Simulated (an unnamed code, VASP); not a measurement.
One calculation of ZrTlF6, two programs

```
Zr Tl F
1.0
     0.00000    4.44620    4.44620
     4.44620    0.00000    4.44620
     4.44620    4.44620    0.00000
Zr Tl F
1 1 6
Direct
  0.00000 0.00000 0.00000
  0.50000 0.50000 0.50000
  0.77229 0.22771 0.22771
  0.22771 0.77229 0.77229
  0.22771 0.77229 0.22771
  0.77229 0.22771 0.77229
  0.22771 0.22771 0.77229
  0.77229 0.77229 0.22771
```

Alike in both runs: functional PBE; k mesh 8 × 8 × 8; occupations gaussian, width 0.1 eV; no spin polarisation.

The unnamed code relaxed the structure, and its values are those at the end. VASP's run is a single point on that final structure, the one shown.

```csv
,VASP,unnamed code
version,VASP 6.6.1,unnamed code
potentials or method,"VASP PAW PBE potentials, release 64 (Zr_sv, Tl_d, F_h)","scalar-relativistic, plane waves, PAW"
plane-wave cutoff (eV),1350,420
valence electrons in the cell,67,67
```

The unnamed code gave:

```
gap on the k mesh at the Fermi level (eV) : none
pressure (GPa)                            : 0.0
rms of the force components (eV/Å)        : 0.000
```

Q: What did VASP give for the same quantities?

A: gap on the k mesh at the Fermi level (eV): none; pressure (GPa): -0.2; rms of the force components (eV/Å): 0.020.

A gap of «none» marks a metal or a gap that the smearing closes. The unnamed code's warnings: xc potential rough in thin density.

Spin-orbit coupling is off throughout.

How long it took:

- unnamed code: 68 s of wall time on 1 thread of an Arm Neoverse N1, started by `dft run input.yaml --threads 1 --pin off --max-ram 2048MiB --backend cpu --events-out ev --progress --plain --runs-dir out`.

Each run was timed once on a shared host, so it is rough. The unnamed code's time covers its whole relaxation, of 3 steps. The unnamed code was a development build.
